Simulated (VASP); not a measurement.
A run of VASP 6.6.1:

The input INCAR:

```
SYSTEM = Y2F3
  ALGO = Normal
  EDIFF = 1E-7
  EDIFFG = -0.08
  ENCUT = 600
  GGA = PE
  GGA_COMPAT = .FALSE.
  IBRION = 2
  ISIF = 3
  ISMEAR = 0
  LASPH = .TRUE.
  LCHARG = .FALSE.
  LREAL = .FALSE.
  LWAVE = .FALSE.
  NELM = 120
  NELMIN = 4
  NSW = 36
  PREC = Accurate
  SIGMA = 0.2
```

KPOINTS

```
k-points
0
G
  4 4 2
  0 0 0
```

POSCAR

```
Y2F3
1.0
    4.6740797000      0.0000000000      0.0000000000
    0.0000000000      4.6740797000      0.0000000000
    0.0000000000      0.0000000000      8.8108139300
Y F
4 6
Direct
    0.0000000000      0.0000000000      0.0000000000
    0.5000000000      0.5000000000      0.0000000000
    0.0000000000      0.0000000000      0.5000000000
    0.5000000000      0.5000000000      0.5000000000
    0.0000000000      0.0000000000      0.2263407400
    0.5000000000      0.5000000000      0.2263407400
    0.5000000000      0.5000000000      0.7736592600
    0.0000000000      0.0000000000      0.7736592600
    0.0000000000      0.5000000000      0.5079293500
    0.5000000000      0.0000000000      0.4920706500
```

Potentials or basis: VASP PAW PBE potentials, release 64 (Y_sv, F).

Launch:

```bash
$ cat potpaw_PBE.64/Y_sv/POTCAR potpaw_PBE.64/F/POTCAR > POTCAR
$ mpirun -np 1 vasp_std > vasp.out
```

Hardware: 1 thread of Oxide Virtual Turin-like Processor, with other jobs on the host.

Q: Estimate the wall time of this run.

A: It took 25 min on 1 thread of Oxide Virtual Turin-like Processor, on a shared host, peak memory 0.38 GiB. Counts: scf iterations 82, k points 12, ion steps 7.
